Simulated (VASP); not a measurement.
Crystal: Dy3Br.

```xyz
4
Lattice="5.1349 0.0000 0.0000 -2.5675 4.4470 0.0000 0.0000 0.0000 4.7544" Properties=species:S:1:pos:R:3 pbc="T T T"
Dy    0.0000    2.9646    0.0000
Dy    2.5675    1.4823    0.0000
Dy    0.0000    0.0000    2.3772
Br    0.0000    0.0000    0.0000
```

The cell was generated, and may not be a known phase.

* Program: VASP 6.6.1
* Task: relaxation of cell and atoms
* Functional: PBE
* Potentials or basis: VASP PAW PBE potentials, release 64 (Dy_3, Br), 4f in core
* Cutoff: 500 eV
* k mesh: 6 × 6 × 4
* Occupations: gaussian, width 0.1 eV
* Spin: no spin polarisation

At the start: pressure 13.7 GPa; volume 27.14 Å³/atom.

Task: Where does the relaxation end?

Result: Over 6 steps the energy falls by 256.3 meV/atom and the volume is 33.05 Å³/atom (+21.8 %); space group P6/mmm (No. 191, to 0.1 Å) before and after.

The path:
| step | energy change (eV) | largest force (eV/Å) | pressure (GPa) | volume (Å³) |
| --- | --- | --- | --- | --- |
| 1 | 0.0000 | 0.0000 | 13.69 | 108.57 |
| 2 | -0.5563 | 0.0000 | -3.06 | 147.99 |
| 3 | -0.9960 | 0.0000 | 0.68 | 127.85 |
| 4 | -0.9962 | 0.0000 | 0.83 | 127.45 |
| 5 | -1.0222 | 0.0000 | 0.17 | 130.61 |
| 6 | -1.0251 | 0.0000 | -0.08 | 132.21 |

Final structure:
```xyz
4
Lattice="5.3853 0.0000 0.0000 -2.6927 4.6638 0.0000 0.0000 0.0000 5.2638" Properties=species:S:1:pos:R:3 pbc="T T T"
Dy    0.0000    3.1092    0.0000
Dy    2.6927    1.5546    0.0000
Dy    0.0000    0.0000    2.6319
Br    0.0000    0.0000    0.0000
```

Caveat: the volume moved by over 15 % at a fixed basis, so the end points are rough; the run has no spin polarisation.

Run time: the PBE cell relaxation behind this (4 atoms in its input) took 1.8 min of wall time on one MPI rank of Intel Xeon 6975P-C (Granite Rapids). Command: `mpirun -np 1 vasp_std > vasp.out`. The host was shared with other jobs.
